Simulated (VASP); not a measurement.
Si (a cell with a defect), 17 atoms in the cell. The cell holds a defect, 17 atoms: a = 7.679 Å, b = 7.679 Å, c = 7.679 Å, α = 60.00°, β = 60.00°, γ = 60.00°. 

```yaml
Program: VASP 6.6.1
Task: single point
Functional: PBE
Potentials_or_basis: VASP PAW PBE potentials, release 64 (Si)
Cutoff: 400 eV
k_mesh: 1 × 1 × 1
Occupations: gaussian, width 0.05 eV
Spin: no spin polarisation
Dipole_correction: no
Further_INCAR_settings: ALGO = Normal; EDIFF = 1e-06; NBANDS = 48
```

Potentials or basis: VASP PAW PBE potentials, release 64 (Si).

Command:

```sh
$ cat potpaw_PBE.64/Si/POTCAR > POTCAR
$ mpirun -np 1 vasp_gam > vasp.out
```

Hardware: 1 thread of Intel(R) Xeon(R) Processor (Emerald Rapids), on a shared host.

Estimate the wall time of this run.

Run time: 26 s on 1 thread of Intel(R) Xeon(R) Processor (Emerald Rapids), on a shared host, peak memory 0.3 GiB. Counts: scf iterations 16, k points 1.
